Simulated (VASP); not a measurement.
Runs of VASP 6.6.1 on Pd. The structure is that of space group Fm-3m (No. 225), or close to it. The cells are those of the table. 

```tsv
cell	gap on the mesh (eV)	pressure (GPa)
a = 2.733 Å, angles 60.0°, 1 atom	none	11.8
a = 2.844 Å, angles 60.0°, 1 atom	none	-8.4
a = 2.808 Å, angles 60.0°, 1 atom	none	-3.3
a = 2.771 Å, angles 60.0°, 1 atom	none	(a)
```

Alike in all rows: task single point; level PBE; potentials or basis VASP PAW PBE potentials, release 64 (Pd); no spin polarisation; k mesh 19 × 19 × 19; cutoff (eV) 520; smearing fermi-dirac 0.08 eV.

Fill in the values left out.

(a) 3.3.

Caveats: the cell stands under pressure (at least some runs); the cell stands under tension (at least some runs).

A k mesh can miss the band edges, and the runs leave out spin-orbit coupling on Pd.

A gap of «none» marks levels without a gap at the run's occupations.

Time and hardware: 4 timed runs behind this (PBE single point) took 22 to 24 s of wall time each, on one MPI rank of Intel Xeon Platinum 8259CL (Skylake/Cascade Lake). Launch command: `mpirun -np 1 vasp_std > vasp.out`. The hosts were shared with other jobs, which can slow a run.
